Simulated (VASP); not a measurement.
# Si (I4_1/amd) in VASP: notebook

Runs on Si. Level: PBE. Tasks: relaxation of shape and atoms at fixed volume.

Everything below comes from runs of VASP 6.6.1. Logs are shortened: lines on timing, memory, paths and dates and some standing lists are left out, and cuts for length are marked.

### Step 1. The cell of the first run

It takes space group I4_1/amd (No. 141, tetragonal). The conventional cell has a = 4.237 Å, b = 4.237 Å, c = 2.327 Å, α = 90.00°, β = 90.00°, γ = 90.00°. Si (site symmetry -4m2) has 10 Si at 2.20 to 2.74 Å within 2.9 Å.

### Step 2. Relaxation of shape and atoms at fixed volume, PBE

Contents of INCAR:

```
SYSTEM = Si
  PREC = Accurate
  ENCUT = 600
  EDIFF = 1E-6
  ISMEAR = -1
  SIGMA = 0.1
  LREAL = .FALSE.
  LASPH = .TRUE.
  NELM = 60
  ALGO = Normal
  ISIF = 4
  LWAVE = .FALSE.
  LCHARG = .FALSE.
  GGA = PE
  IBRION = 2
  NSW = 50
  EDIFFG = -0.005
```

Contents of KPOINTS:

```
Automatic mesh
0
G
  18 18 18
  0 0 0
```

Contents of POSCAR:

```
Si
1.0
   -2.1182710558      2.1182710558      1.1636741003
    2.1182710558     -2.1182710558      1.1636741003
    2.1182710558      2.1182710558     -1.1636741003
Si
2
Direct
   -0.3750000000     -0.1250000000     -0.2500000000
    0.3750000000      0.1250000000      0.2500000000
```

Potentials or basis: VASP PAW PBE potentials, release 64 (Si).

Started as:

```
$ cat potpaw_PBE.64/Si/POTCAR > POTCAR
$ mpirun -np 1 vasp_std > vasp.out
```

OUTCAR:

```text
SYSTEM = Si
   PREC = Accurate
   ENCUT = 600
   EDIFF = 1E-6
   ISMEAR = -1
   LREAL = .FALSE.
   LASPH = .TRUE.
   NELM = 60
   ISIF = 4
   GGA = PE
   IBRION = 2
   NSW = 50
   EDIFFG = -0.005

 ion  position               nearest neighbor table
   1  0.625  0.875  0.750-   2 2.20   2 2.20   2 2.20   2 2.20   2 2.74   2 2.74   2 2.74   2 2.74

   2  0.375  0.125  0.250-   1 2.20   1 2.20   1 2.20   1 2.20   1 2.74   1 2.74   1 2.74   1 2.74

  LATTYP: Found a body centered tetragonal cell.
 ALAT       =     4.2365421116
 C/A-ratio  =     0.5493508950

  Lattice vectors:

 A1 = (  -2.1182710558,   2.1182710558,   1.1636741003)
 A2 = (   2.1182710558,  -2.1182710558,   1.1636741003)
 A3 = (   2.1182710558,   2.1182710558,  -1.1636741003)

Analysis of symmetry for initial positions (statically):
=====================================================================
 Subroutine PRICEL returns:
 Original cell was already a primitive cell.

 Routine SETGRP: Setting up the symmetry group for a
 body centered tetragonal supercell.

 Subroutine GETGRP returns: Found 16 space group operations
 (whereof  4 operations were pure point group operations)
 out of a pool of 16 trial point group operations.

The static configuration has the point symmetry C_2h.
 The point group associated with its full space group is D_4h.

Analysis of symmetry for dynamics (positions and initial velocities):
=====================================================================
 Subroutine PRICEL returns:
 Original cell was already a primitive cell.

 Routine SETGRP: Setting up the symmetry group for a
 body centered tetragonal supercell.

 Subroutine GETGRP returns: Found 16 space group operations
 (whereof  4 operations were pure point group operations)
 out of a pool of 16 trial point group operations.

The dynamic configuration has the point symmetry C_2h.
 The point group associated with its full space group is D_4h.

 Subroutine INISYM returns: Found 16 space group operations
 (whereof  4 operations are pure point group operations),
 and found     1 'primitive' translations

----------------------------------------------------------------------------------------

                                     Primitive cell

  volume of cell :      20.8860

  direct lattice vectors                    reciprocal lattice vectors
    -2.118271056  2.118271056  1.163674100     0.000000000  0.236041558  0.429673566
     2.118271056 -2.118271056  1.163674100     0.236041558  0.000000000  0.429673566
     2.118271056  2.118271056 -1.163674100     0.236041558  0.236041558  0.000000000

  length of vectors
     3.213764451  3.213764451  3.213764451     0.490239727  0.490239727  0.333813172

  position of ions in fractional coordinates (direct lattice)
     0.625000000  0.875000000  0.750000000
     0.375000000  0.125000000  0.250000000

  ion indices of the primitive-cell ions
   primitive index   ion index
                 1           1
                 2           2

----------------------------------------------------------------------------------------

 KPOINTS: Automatic mesh

Automatic generation of k-mesh.
 Grid dimensions read from file:
 generate k-points for:   18   18   18

 Generating k-lattice:

  Cartesian coordinates                     Fractional coordinates (reciprocal lattice)
     0.000000000  0.013113420  0.023870754     0.055555556 -0.000000000  0.000000000
     0.013113420  0.000000000  0.023870754    -0.000000000  0.055555556  0.000000000
     0.013113420  0.013113420  0.000000000     0.000000000  0.000000000  0.055555556

  Length of vectors
     0.027235540  0.027235540  0.018545176

  Shift w.r.t. Gamma in fractional coordinates (k-lattice)
     0.000000000  0.000000000  0.000000000

 Subroutine IBZKPT returns following result:
 ===========================================

 Found    480 irreducible k-points:

 Following reciprocal coordinates:
            Coordinates               Weight
  0.000000  0.000000  0.000000      1.000000
  0.055556 -0.000000  0.000000      8.000000
  0.111111 -0.000000  0.000000      8.000000
  0.166667 -0.000000  0.000000      8.000000
  0.222222 -0.000000  0.000000      8.000000
  0.277778 -0.000000  0.000000      8.000000
[... 16 lines left out ...]
 -0.277778  0.055556 -0.000000     16.000000
 -0.222222  0.055556 -0.000000     16.000000
 [... further k-points ...]
   k-points           NKPTS =    480   k-points in BZ     NKDIM =    480   number of bands    NBANDS=      8
   number of dos      NEDOS =    301   number of ions     NIONS =      2
   total plane-waves  NPLWV =  21952
   dimension x,y,z NGX =    28 NGY =   28 NGZ =   28
   dimension x,y,z NGXF=    56 NGYF=   56 NGZF=   56
   ions per type =               2
   NGX,Y,Z   is equivalent  to a cutoff of  14.48, 14.48, 14.48 a.u.
   NGXF,Y,Z  is equivalent  to a cutoff of  28.97, 28.97, 28.97 a.u.
 SYSTEM =  Si
   PREC   = accura    normal or accurate (medium, high low for compatibility)
   ISTART =      0    job   : 0-new  1-cont  2-samecut
   ICHARG =      2    charge: 1-file 2-atom 10-const
   ISPIN  =      1    spin polarized calculation?
   LNONCOLLINEAR =      F non collinear calculations
   LSORBIT =      F    spin-orbit coupling
   LASPH  =      T    aspherical Exc in radial PAW
   ENCUT  =  600.0 eV  44.10 Ry    6.64 a.u.   6.42  6.42  6.42*2*pi/ulx,y,z
   NELM   =     60;   NELMIN=  2; NELMDL= -5     # of ELM steps
   EDIFF  = 0.1E-05   stopping-criterion for ELM
   LREAL  =      F    real-space projection
   EDIFFG = -.5E-02   stopping-criterion for IOM
   NSW    =     50    number of steps for IOM
   IBRION =      2    ionic relax: 0-MD 1-quasi-New 2-CG
   NFREE  =      1    steps in history (QN), initial steepest desc. (CG)
   ISIF   =      4    stress and relaxation
   ISYM   =      2    0-nonsym 1-usesym 2-fastsym
   POTIM  = 0.5000    time-step for ionic-motion
   TEBEG  =    0.0;   TEEND  =   0.0 temperature during run
   PSTRESS=    0.0 pullay stress
   NELECT =       8.0000    total number of electrons
   NUPDOWN=      -1.0000    fix difference up-down
   EMIN   =  10.00;   EMAX   =-10.00  energy-range for DOS
   EFERMI =   0.00;   METHOD = LEGACY
   ISMEAR =    -1;   SIGMA  =   0.10  broadening in eV -4-tet -1-fermi 0-gaus
   EFERMI_NEDOS =   21; number of points for ismear=-14 and -15
   IALGO  =     38    algorithm
   IMIX   =      4    mixing-type and parameters
     AMIX     =   0.40;   BMIX     =  1.00
     AMIX_MAG =   1.60;   BMIX_MAG =  1.00
  volume/ion in A,a.u.               =      10.44        70.47
  Fermi-wavevector in a.u.,A,eV,Ry     =   1.188922  2.246737 19.232317  1.413535
  Thomas-Fermi vector in A             =   2.325041
   LORBIT       =      0    0 simple, 1 ext, 2 COOP (PROOUT), +10 PAW based schemes
   GGA     = PE    functional components
   LHFCALC =     F    Hartree Fock is set to
   AEXX    =    0.0000 exact exchange contribution
   IVDW    =     0    specifies the selected vdW correction
   LEPSILON=     F    determine dielectric tensor
   LRPA    =     F    only Hartree local field effects (RPA)
 conjugate gradient relaxation of ions
 non-spin polarized calculation
  energy-cutoff  :      600.00
  volume of cell :       20.89
 maximum number of plane-waves:       721
 NGX is ok and might be reduce to    28

--------------------------------------- Ionic step        1  -------------------------------------------

 number of electron       8.0000000 magnetization

 Free energy of the ion-electron system (eV)
  ---------------------------------------------------
  ext. energy  EPLUGINS =         0.00000000
  ---------------------------------------------------
  free energy    TOTEN  =        -8.19626630 eV

  energy without entropy =       -8.17408165  energy(sigma->0) =       -8.18517398

------------------------ aborting loop because EDIFF is reached ----------------------------------------

  FORCE on cell =-STRESS in cart. coord.  units (eV):
  Direction    XX          YY          ZZ          XY          YZ          ZX
  --------------------------------------------------------------------------------------
  -------------------------------------------------------------------------------------
  Total       12.9480006     12.9480006     11.0705421      0.0000000     -0.0000000      0.0000000
  in kB      993.2506728    993.2506728    849.2294521      0.0000000     -0.0000000      0.0000000
  external PRESSURE =     945.2435992 kB  Pullay stress =       0.0000000 kB

 VOLUME and BASIS-vectors are now :
 -----------------------------------------------------------------------------
  energy-cutoff  :      600.00
  volume of cell :       20.89
      direct lattice vectors                 reciprocal lattice vectors
    -2.118271056  2.118271056  1.163674100     0.000000000  0.236041558  0.429673566
     2.118271056 -2.118271056  1.163674100     0.236041558  0.000000000  0.429673566
     2.118271056  2.118271056 -1.163674100     0.236041558  0.236041558  0.000000000
[... 37 lines left out ...]
 POSITION                                       TOTAL-FORCE (eV/Angst)
 -----------------------------------------------------------------------------------
      2.15074      1.07537      0.84660         0.000000     -0.000000     -0.000000
      0.00000      1.07537      0.28220        -0.000000      0.000000      0.000000
 -----------------------------------------------------------------------------------
    total drift:                               -0.000000      0.000000     -0.000000

  FREE ENERGIE OF THE ION-ELECTRON SYSTEM (eV)
  ---------------------------------------------------
  free  energy   TOTEN  =        -8.2004318866 eV

  energy  without entropy=       -8.1772435893  energy(sigma->0) =       -8.18883774

--------------------------------------- Ionic step        3  -------------------------------------------

 number of electron       8.0000000 magnetization

 Free energy of the ion-electron system (eV)
  ---------------------------------------------------
  ext. energy  EPLUGINS =         0.00000000
  ---------------------------------------------------
  free energy    TOTEN  =        -8.21181043 eV

  energy without entropy =       -8.18915890  energy(sigma->0) =       -8.20048466

 E-fermi :  14.6856     XC(G=0): -12.4993

 val. band max:       14.6787086568   @ k =  -0.3889   0.4444   0.0556
 cond. band min:      14.6881236591   @ k =   0.3333   0.0556   0.0556
 fundamental gap:      0.0094150023
 Fermi energy:        14.6855823696

 k-point     1 :       0.0000    0.0000    0.0000
  band No.  band energies     occupation
      1      -2.7954      2.00000
      2      11.1536      2.00000
      3      11.1536      2.00000
      4      13.4452      1.99999
      5      14.2374      1.97762
      6      23.0680      0.00000
      7      25.6955      0.00000
      8      26.9056      0.00000

 k-point     2 :       0.0556   -0.0000    0.0000
  band No.  band energies     occupation
      1      -2.6855      2.00000
      2      11.0005      2.00000
      3      11.0395      2.00000
      4      13.7605      1.99981
      5      14.5561      1.56988
      6      22.8110      0.00000
      7      24.7754      0.00000
      8      26.8093      0.00000
[... 221 lines left out ...]
 k-point    23 :      -0.2778    0.0556   -0.0000
  band No.  band energies     occupation
      1      -0.8054      2.00000
      2       9.2121      2.00000
      3      10.7514      2.00000
      4      15.8020      0.00003
      5      18.3372      0.00000
      6      18.8087      0.00000
      7      20.0458      0.00000
      8      21.8381      0.00000

 k-point    24 :      -0.2222    0.0556   -0.0000
  band No.  band energies     occupation
      1      -1.6151      2.00000
      2       9.2566      2.00000
      3      10.7577      2.00000
      4      15.7991      0.00003
      5      17.6872      0.00000
      6      20.0919      0.00000
      7      20.5217      0.00000
      8      23.5382      0.00000

 [... further k-points ...]

------------------------ aborting loop because EDIFF is reached ----------------------------------------

  FORCE on cell =-STRESS in cart. coord.  units (eV):
  Direction    XX          YY          ZZ          XY          YZ          ZX
  --------------------------------------------------------------------------------------
  -------------------------------------------------------------------------------------
  Total       12.2418449     12.2418449     12.2457225      0.0000000     -0.0000000      0.0000000
  in kB      939.0809550    939.0809550    939.3784023      0.0000000     -0.0000000      0.0000000
  external PRESSURE =     939.1801041 kB  Pullay stress =       0.0000000 kB

 VOLUME and BASIS-vectors are now :
 -----------------------------------------------------------------------------
  energy-cutoff  :      600.00
  volume of cell :       20.89
      direct lattice vectors                 reciprocal lattice vectors
    -2.135701854  2.135701854  1.144756671     0.000000000  0.234115075  0.436774043
     2.135701854 -2.135701854  1.144756671     0.234115075  0.000000000  0.436774043
     2.135701854  2.135701854 -1.144756671     0.234115075  0.234115075  0.000000000

 POSITION                                       TOTAL-FORCE (eV/Angst)
 -----------------------------------------------------------------------------------
      2.13570      1.06785      0.85857         0.000000     -0.000000      0.000000
      0.00000      1.06785      0.28619        -0.000000      0.000000     -0.000000
 -----------------------------------------------------------------------------------
    total drift:                                0.000000      0.000000     -0.000000

  FREE ENERGIE OF THE ION-ELECTRON SYSTEM (eV)
  ---------------------------------------------------
  free  energy   TOTEN  =        -8.2118104260 eV

  energy  without entropy=       -8.1891588976  energy(sigma->0) =       -8.20048466

 reached required accuracy - stopping structural energy minimisation
```

It took 1.8 min on 1 thread of Intel Xeon 6975P-C (Granite Rapids), shared host; peak memory 0.21 GiB.

Results:

```yaml
Free_energy: -8.2118 eV
Energy_gained_by_relaxing: 7.8 meV/atom
Ionic_steps: 3
Pressure_after_relaxing: 93.9 GPa
Band_gap_on_the_k_mesh: zero (bands 4 and 5 overlap by 8.39 eV)
```

Step by step:
```tsv
step	energy change (eV)	largest force (eV/Å)	pressure (GPa)	volume (Å³)
1	0.0000	0.0000	94.52	20.89
2	-0.0042	0.0000	93.79	20.89
3	-0.0155	0.0000	93.92	20.89
```

Final structure:
```cif
data_structure
_symmetry_space_group_name_H-M 'P 1'
_symmetry_Int_Tables_number 1
_cell_length_a 3.2300
_cell_length_b 3.2300
_cell_length_c 3.2300
_cell_angle_alpha 97.216
_cell_angle_beta 97.216
_cell_angle_gamma 138.485
_cell_volume 20.89
loop_
_atom_site_label
_atom_site_type_symbol
_atom_site_fract_x
_atom_site_fract_y
_atom_site_fract_z
_atom_site_occupancy
Si1 Si 0.62500 0.87500 0.75000 1
Si2 Si 0.37500 0.12500 0.25000 1
```

(Continued in part 2 of 2.)
